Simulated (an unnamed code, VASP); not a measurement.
**BAs in VASP and in the unnamed code**

```
CELL_PARAMETERS angstrom
2.86500 0.00000 0.00000
0.00000 4.46294 0.00000
0.00000 0.00000 4.18485
ATOMIC_POSITIONS crystal
B 0.00000 0.50000 0.00035
B 0.50000 0.00000 0.99965
As 0.00000 0.50000 0.50028
As 0.50000 0.00000 0.49972
```

Alike in both runs: functional PBE; k mesh 7 × 4 × 5; occupations gaussian, width 0.2 eV; no spin polarisation.

The unnamed code relaxed the structure, and its values are those at the end. VASP's run is a single point on that final structure, the one shown.

|  | VASP | unnamed code |
| --- | --- | --- |
| version | VASP 6.6.1 | unnamed code |
| potentials or method | VASP PAW PBE potentials, release 64 (B, As_d) | scalar-relativistic, plane waves, PAW |
| plane-wave cutoff (eV) | 560 | 420 |
| valence electrons in the cell | 36 | 36 |

|  | VASP | unnamed code | unnamed code less VASP |
| --- | --- | --- | --- |
| gap on the k mesh at the Fermi level (eV) | none | none | - |
| pressure (GPa) | -0.4 | -0.4 | +0.02 |
| rms of the force components (eV/Å) | 0.005 | 0.005 | 0.0000 |

A gap of «none» marks a metal or a gap that the smearing closes.

Time and hardware:

- unnamed code: 9.7 s of wall time on 1 thread of an AMD EPYC 9R45 (Zen 5), started by `dft run input.yaml --threads 1 --pin off --max-ram 2560MiB --backend cpu --events-out ev --progress --plain --runs-dir out`.

Each time is that of a single run on a host shared with other jobs, which can slow it. The unnamed code's time covers its whole relaxation, of 7 steps. The unnamed code was a development build.
